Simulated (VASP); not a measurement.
# AlN (P6_3mc) in VASP: further runs

Runs on AlN. Level: LDA. Tasks: single point, relaxation of cell and atoms.

Everything below comes from runs of VASP 6.6.1. Logs are shortened: lines on timing, memory, paths and dates and some standing lists are left out, and cuts for length are marked.

### 1 The cell of the first run

Symmetry: P6_3mc, No. 186, hexagonal system. Conventional cell: a = 3.089 Å, b = 3.089 Å, c = 4.943 Å, α = 90.00°, β = 90.00°, γ = 120.00°. Within 2.5 Å of Al (site symmetry 3m) lie 4 N at 1.88 to 1.89 Å. N (site symmetry 3m) has 4 Al at 1.88 to 1.89 Å within 2.5 Å.

### 2 Single point, LDA

File INCAR:

```
SYSTEM = AlN
  PREC = Accurate
  ENCUT = 600
  EDIFF = 1E-6
  ISMEAR = 0
  SIGMA = 0.02
  LREAL = .FALSE.
  LASPH = .TRUE.
  NELM = 120
  ALGO = Normal
  ISIF = 2
  LWAVE = .FALSE.
  LCHARG = .FALSE.
  NBANDS = 16
  GGA_COMPAT = .FALSE.
```

File KPOINTS:

```
Automatic mesh
0
G
  9 9 6
  0 0 0
```

File POSCAR:

```
AlN
1.0
    3.0886284218      0.0000000000      0.0000000000
   -1.5443142109      2.6748306761      0.0000000000
    0.0000000000      0.0000000000      4.9431609108
Al N
2 2
Direct
    0.3333333333      0.6666666667     -0.0024903995
    0.6666666667      0.3333333333      0.4975096005
    0.3333333333      0.6666666667      0.3794903995
    0.6666666667      0.3333333333      0.8794903995
```

Potentials or basis: VASP PAW LDA potentials, release 64 (Al, N).

Run with:

```bash
cat potpaw_LDA.64/Al/POTCAR potpaw_LDA.64/N/POTCAR > POTCAR
mpirun -np 1 vasp_std > vasp.out
```

OUTCAR:

```text
SYSTEM = AlN
   PREC = Accurate
   ENCUT = 600
   EDIFF = 1E-6
   ISMEAR = 0
   LREAL = .FALSE.
   LASPH = .TRUE.
   NELM = 120
   ISIF = 2

 ion  position               nearest neighbor table
   1  0.333  0.667  0.998-   4 1.88   4 1.88   4 1.88   3 1.89   2 3.05   2 3.05   2 3.05   2 3.05
                             2 3.05   2 3.05
   2  0.667  0.333  0.498-   3 1.88   3 1.88   3 1.88   4 1.89   1 3.05   1 3.05   1 3.05   1 3.05
                             1 3.05   1 3.05
   3  0.333  0.667  0.379-   2 1.88   2 1.88   2 1.88   1 1.89
   4  0.667  0.333  0.879-   1 1.88   1 1.88   1 1.88   2 1.89

  LATTYP: Found a hexagonal cell.
 ALAT       =     3.0886284218
 C/A-ratio  =     1.6004388472

  Lattice vectors:

 A1 = (   3.0886284218,   0.0000000000,   0.0000000000)
 A2 = (  -1.5443142109,   2.6748306761,   0.0000000000)
 A3 = (   0.0000000000,   0.0000000000,   4.9431609108)

Analysis of symmetry for initial positions (statically):
=====================================================================
 Subroutine PRICEL returns:
 Original cell was already a primitive cell.

 Routine SETGRP: Setting up the symmetry group for a
 hexagonal supercell.

 Subroutine GETGRP returns: Found 12 space group operations
 (whereof  6 operations were pure point group operations)
 out of a pool of 24 trial point group operations.

The static configuration has the point symmetry C_3v.
 The point group associated with its full space group is C_6v.

Analysis of symmetry for dynamics (positions and initial velocities):
=====================================================================
 Subroutine PRICEL returns:
 Original cell was already a primitive cell.

 Routine SETGRP: Setting up the symmetry group for a
 hexagonal supercell.

 Subroutine GETGRP returns: Found 12 space group operations
 (whereof  6 operations were pure point group operations)
 out of a pool of 24 trial point group operations.

The dynamic configuration has the point symmetry C_3v.
 The point group associated with its full space group is C_6v.

 Subroutine INISYM returns: Found 12 space group operations
 (whereof  6 operations are pure point group operations),
 and found     1 'primitive' translations

----------------------------------------------------------------------------------------

                                     Primitive cell

  volume of cell :      40.8382

  direct lattice vectors                    reciprocal lattice vectors
     3.088628422  0.000000000  0.000000000     0.323768309  0.186927720  0.000000000
    -1.544314211  2.674830676  0.000000000     0.000000000  0.373855440  0.000000000
     0.000000000  0.000000000  4.943160911     0.000000000  0.000000000  0.202299706

  length of vectors
     3.088628422  3.088628422  4.943160911     0.373855440  0.373855440  0.202299706

  position of ions in fractional coordinates (direct lattice)
     0.333333333  0.666666667  0.997509601
     0.666666667  0.333333333  0.497509601
     0.333333333  0.666666667  0.379490399
     0.666666667  0.333333333  0.879490399

  ion indices of the primitive-cell ions
   primitive index   ion index
                 1           1
                 2           2
                 3           3
                 4           4

----------------------------------------------------------------------------------------

 KPOINTS: Automatic mesh

Automatic generation of k-mesh.
 Grid dimensions read from file:
 generate k-points for:    9    9    6

 Generating k-lattice:

  Cartesian coordinates                     Fractional coordinates (reciprocal lattice)
     0.035974257  0.020769747  0.000000000     0.111111111 -0.000000000  0.000000000
     0.000000000  0.041539493  0.000000000     0.000000000  0.111111111  0.000000000
     0.000000000  0.000000000  0.033716618     0.000000000  0.000000000  0.166666667

  Length of vectors
     0.041539493  0.041539493  0.033716618

  Shift w.r.t. Gamma in fractional coordinates (k-lattice)
     0.000000000  0.000000000  0.000000000

 Subroutine IBZKPT returns following result:
 ===========================================

 Found     48 irreducible k-points:

 Following reciprocal coordinates:
            Coordinates               Weight
  0.000000  0.000000  0.000000      1.000000
  0.111111  0.000000  0.000000      6.000000
  0.222222  0.000000  0.000000      6.000000
  0.333333  0.000000  0.000000      6.000000
  0.444444  0.000000  0.000000      6.000000
  0.111111  0.111111  0.000000      6.000000
[... 16 lines left out ...]
  0.333333  0.222222  0.166667     24.000000
  0.333333  0.333333  0.166667      4.000000
 [... further k-points ...]
   k-points           NKPTS =     48   k-points in BZ     NKDIM =     48   number of bands    NBANDS=     16
   number of dos      NEDOS =    301   number of ions     NIONS =      4
   total plane-waves  NPLWV =  31360
   dimension x,y,z NGX =    28 NGY =   28 NGZ =   40
   dimension x,y,z NGXF=    56 NGYF=   56 NGZF=   80
   ions per type =               2   2
   NGX,Y,Z   is equivalent  to a cutoff of  15.07, 15.07, 13.45 a.u.
   NGXF,Y,Z  is equivalent  to a cutoff of  30.14, 30.14, 26.91 a.u.
 SYSTEM =  AlN
   PREC   = accura    normal or accurate (medium, high low for compatibility)
   ISTART =      0    job   : 0-new  1-cont  2-samecut
   ICHARG =      2    charge: 1-file 2-atom 10-const
   ISPIN  =      1    spin polarized calculation?
   LNONCOLLINEAR =      F non collinear calculations
   LSORBIT =      F    spin-orbit coupling
   LASPH  =      T    aspherical Exc in radial PAW
   ENCUT  =  600.0 eV  44.10 Ry    6.64 a.u.   6.17  6.17  9.87*2*pi/ulx,y,z
   NELM   =    120;   NELMIN=  2; NELMDL= -5     # of ELM steps
   EDIFF  = 0.1E-05   stopping-criterion for ELM
   LREAL  =      F    real-space projection
   EDIFFG = 0.1E-04   stopping-criterion for IOM
   NSW    =      0    number of steps for IOM
   IBRION =     -1    ionic relax: 0-MD 1-quasi-New 2-CG
   NFREE  =      0    steps in history (QN), initial steepest desc. (CG)
   ISIF   =      2    stress and relaxation
   ISYM   =      2    0-nonsym 1-usesym 2-fastsym
   POTIM  = 0.5000    time-step for ionic-motion
   TEBEG  =    0.0;   TEEND  =   0.0 temperature during run
   PSTRESS=    0.0 pullay stress
   NELECT =      16.0000    total number of electrons
   NUPDOWN=      -1.0000    fix difference up-down
   EMIN   =  10.00;   EMAX   =-10.00  energy-range for DOS
   EFERMI =   0.00;   METHOD = LEGACY
   ISMEAR =     0;   SIGMA  =   0.02  broadening in eV -4-tet -1-fermi 0-gaus
   EFERMI_NEDOS =   21; number of points for ismear=-14 and -15
   IALGO  =     38    algorithm
   IMIX   =      4    mixing-type and parameters
     AMIX     =   0.40;   BMIX     =  1.00
     AMIX_MAG =   1.60;   BMIX_MAG =  1.00
  volume/ion in A,a.u.               =      10.21        68.90
  Fermi-wavevector in a.u.,A,eV,Ry     =   1.197915  2.263731 19.524358  1.435000
  Thomas-Fermi vector in A             =   2.333817
   LORBIT       =      0    0 simple, 1 ext, 2 COOP (PROOUT), +10 PAW based schemes
   GGA     = CA    functional components
   LHFCALC =     F    Hartree Fock is set to
   AEXX    =    0.0000 exact exchange contribution
   IVDW    =     0    specifies the selected vdW correction
   LEPSILON=     F    determine dielectric tensor
   LRPA    =     F    only Hartree local field effects (RPA)
 non-spin polarized calculation
 Gauss-broadening in eV      SIGMA  =   0.02
  energy-cutoff  :      600.00
  volume of cell :       40.84
 maximum number of plane-waves:      1387
 NGX is ok and might be reduce to    28

 number of electron      16.0000000 magnetization

 Free energy of the ion-electron system (eV)
  ---------------------------------------------------
  ext. energy  EPLUGINS =         0.00000000
  ---------------------------------------------------
  free energy    TOTEN  =       -32.84224855 eV

  energy without entropy =      -32.84224855  energy(sigma->0) =      -32.84224855

 E-fermi :   6.2854     XC(G=0): -11.3437

 val. band max:        6.1155711026   @ k =   0.0000   0.0000   0.0000
 cond. band min:      10.5398125881   @ k =   0.0000   0.0000   0.0000
 fundamental gap:      4.4242414856
 Fermi energy:         6.2853984359

 k-point     1 :       0.0000    0.0000    0.0000
  band No.  band energies     occupation
      1      -9.0586      2.00000
      2      -6.7645      2.00000
      3      -0.0392      2.00000
      4       5.2255      2.00000
      5       5.2255      2.00000
      6       5.8871      2.00000
[... 8 lines left out ...]
     15      19.2399      0.00000
     16      19.2399      0.00000

 k-point     2 :       0.1111    0.0000    0.0000
  band No.  band energies     occupation
      1      -8.8944      2.00000
      2      -6.6707      2.00000
      3       0.1516      2.00000
      4       4.5069      2.00000
      5       5.0214      2.00000
      6       5.2178      2.00000
[... 8 lines left out ...]
     15      19.0919      0.00000
     16      19.2467      0.00000

 k-point     3 :       0.2222    0.0000    0.0000
  band No.  band energies     occupation
      1      -8.4266      2.00000
      2      -6.4348      2.00000
      3       0.7061      2.00000
      4       2.9748      2.00000
      5       3.9492      2.00000
      6       4.6039      2.00000
[... 8 lines left out ...]
     15      18.3037      0.00000
     16      19.0128      0.00000

 k-point     4 :       0.3333    0.0000    0.0000
  band No.  band energies     occupation
      1      -7.7466      2.00000
      2      -6.2056      2.00000
      3       1.5071      2.00000
      4       1.5583      2.00000
      5       2.7375      2.00000
      6       4.2171      2.00000
[... 8 lines left out ...]
     15      18.2447      0.00000
     16      20.5044      0.00000
[... 324 lines left out ...]
 k-point    22 :       0.2222    0.2222    0.1667
  band No.  band energies     occupation
      1      -7.3115      2.00000
      2      -6.2212      2.00000
      3       1.4046      2.00000
      4       1.6655      2.00000
      5       2.9447      2.00000
      6       3.3888      2.00000
[... 8 lines left out ...]
     15      18.3767      0.00000
     16      21.0977      0.00000

 k-point    23 :       0.3333    0.2222    0.1667
  band No.  band energies     occupation
      1      -6.7486      2.00000
      2      -6.2116      2.00000
      3       0.9808      2.00000
      4       1.6959      2.00000
      5       2.5171      2.00000
      6       3.5594      2.00000
[... 8 lines left out ...]
     15      18.8826      0.00000
     16      20.9829      0.00000

 k-point    24 :       0.3333    0.3333    0.1667
  band No.  band energies     occupation
      1      -6.3776      2.00000
      2      -6.3776      2.00000
      3       1.2517      2.00000
      4       1.8519      2.00000
      5       1.8519      2.00000
      6       3.3279      2.00000
[... 8 lines left out ...]
     15      19.1444      0.00000
     16      21.2749      0.00000

 [... further k-points ...]

------------------------ aborting loop because EDIFF is reached ----------------------------------------

  FORCE on cell =-STRESS in cart. coord.  units (eV):
  Direction    XX          YY          ZZ          XY          YZ          ZX
  --------------------------------------------------------------------------------------
  -------------------------------------------------------------------------------------
  Total        0.1412857      0.1412857      0.1344128      0.0000000      0.0000000      0.0000000
  in kB        5.5429636      5.5429636      5.2733234      0.0000000      0.0000000      0.0000000
  external PRESSURE =       5.4530835 kB  Pullay stress =       0.0000000 kB

 VOLUME and BASIS-vectors are now :
 -----------------------------------------------------------------------------
  energy-cutoff  :      600.00
  volume of cell :       40.84
      direct lattice vectors                 reciprocal lattice vectors
     3.088628422  0.000000000  0.000000000     0.323768309  0.186927720  0.000000000
    -1.544314211  2.674830676  0.000000000     0.000000000  0.373855440  0.000000000
     0.000000000  0.000000000  4.943160911     0.000000000  0.000000000  0.202299706

 POSITION                                       TOTAL-FORCE (eV/Angst)
 -----------------------------------------------------------------------------------
     -0.00000      1.78322      4.93085         0.000000      0.000000     -0.000507
      1.54431      0.89161      2.45927         0.000000      0.000000     -0.000507
     -0.00000      1.78322      1.87588         0.000000      0.000000      0.000507
      1.54431      0.89161      4.34746        -0.000000     -0.000000      0.000507
 -----------------------------------------------------------------------------------
    total drift:                               -0.000000      0.000000     -0.000809

  FREE ENERGIE OF THE ION-ELECTRON SYSTEM (eV)
  ---------------------------------------------------
  free  energy   TOTEN  =       -32.8422485476 eV

  energy  without entropy=      -32.8422485476  energy(sigma->0) =      -32.84224855
```

Wall time 28 s (1 thread of Intel Xeon (Emerald Rapids), shared host); peak memory 0.17 GiB.

Results:

| Quantity | Value |
| --- | --- |
| Free energy | -32.8422 eV |
| Pressure | 0.5 GPa |
| Band gap on the k mesh | 4.42 eV |

A k mesh can miss the band edges.

### 3 Relaxation of cell and atoms, LDA

This run uses another cell than the first one, of 10.43 Å³/atom.

File INCAR:

```
SYSTEM = AlN
PREC     = Accurate       ! precision mode
ENCUT    = 600            ! plane-wave cutoff, eV
EDIFF    = 1E-7           ! SCF threshold, eV
ISMEAR   = 0              ! smearing method
SIGMA    = 0.02           ! smearing width, eV
LREAL    = .FALSE.        ! projectors in reciprocal space
LASPH    = .TRUE.         ! aspherical terms in the spheres
NELM     = 120            ! most SCF steps
ALGO     = Normal         ! electronic algorithm
ISIF     = 3              ! what is computed and relaxed
LWAVE    = .FALSE.        ! write WAVECAR
LCHARG   = .FALSE.        ! write CHGCAR
GGA      = CA             ! functional
IBRION   = 2              ! ionic algorithm
NSW      = 100            ! ionic steps
EDIFFG   = -0.002         ! ionic threshold
GGA_COMPAT= .FALSE.      
NELMIN   = 4
```

File KPOINTS:

```
regular mesh
0
G
  9 9 6
  0 0 0
```

File POSCAR:

```
AlN
1.0
    3.1100000000      0.0000000000      0.0000000000
   -1.5550000000      2.6933390000      0.0000000000
    0.0000000000      0.0000000000      4.9800000000
Al N
2 2
Direct
    0.3333333000      0.6666667000      0.0000000000
    0.6666667000      0.3333333000      0.5000000000
    0.3333333000      0.6666667000      0.3770000000
    0.6666667000      0.3333333000      0.8770000000
```

Potentials or basis: VASP PAW LDA potentials, release 64 (Al, N).

Run with:

```bash
cat potpaw_LDA.64/Al/POTCAR potpaw_LDA.64/N/POTCAR > POTCAR
mpirun -np 1 vasp_std > vasp.out
```

Run time: 1.9 min. Hardware: 1 thread of Intel Xeon (Emerald Rapids), shared host; peak memory 0.17 GiB.

Results (log left out):

| Property | Result |
| --- | --- |
| Free energy | -32.8434 eV |
| Relaxed volume | 10.24 Å³/atom |
| Relaxed cell | a = 3.091 Å, b = 3.091 Å, c = 4.947 Å, α = 90.00°, β = 90.00°, γ = 120.00° |
| Space group after relaxing (to 0.1 Å) | P6_3mc (No. 186) |
| Energy gained by relaxing | 4.1 meV/atom |
| Ionic steps | 7 |
| Pressure after relaxing | 0.0 GPa |
| Band gap on the k mesh | 4.40 eV |

Step by step:
| step | energy change (eV) | largest force (eV/Å) | pressure (GPa) | volume (Å³) |
| --- | --- | --- | --- | --- |
| 1 | 0.0000 | 0.3168 | -3.65 | 41.71 |
| 2 | -0.0020 | 0.2199 | 3.66 | 40.29 |
| 3 | -0.0155 | 0.0384 | -0.04 | 40.97 |
| 4 | -0.0163 | 0.0321 | 0.10 | 40.93 |
| 5 | -0.0165 | 0.0279 | 0.20 | 40.91 |
| 6 | -0.0165 | 0.0244 | -0.18 | 40.98 |
| 7 | -0.0166 | 0.0002 | 0.01 | 40.94 |

Final structure:
```
CELL_PARAMETERS angstrom
3.09131 0.00000 0.00000
-1.54566 2.67716 0.00000
0.00000 0.00000 4.94730
ATOMIC_POSITIONS crystal
Al 0.33333 0.66667 0.99751
Al 0.66667 0.33333 0.49751
N 0.33333 0.66667 0.37949
N 0.66667 0.33333 0.87949
```

Levels at points of the mesh, in eV from the valence-band top:
```
           k point  band 5  band 6  band 7  band 8  band 9  band 10  band 11  band 12
(0.00, 0.00, 0.00)   -0.89   -0.23   -0.23    0.00    4.40     6.71    10.64    11.08
(0.00, 0.00, 0.50)   -0.57   -0.57   -0.57   -0.57    6.59     6.59    10.30    10.30
```

A k mesh can miss the band edges.
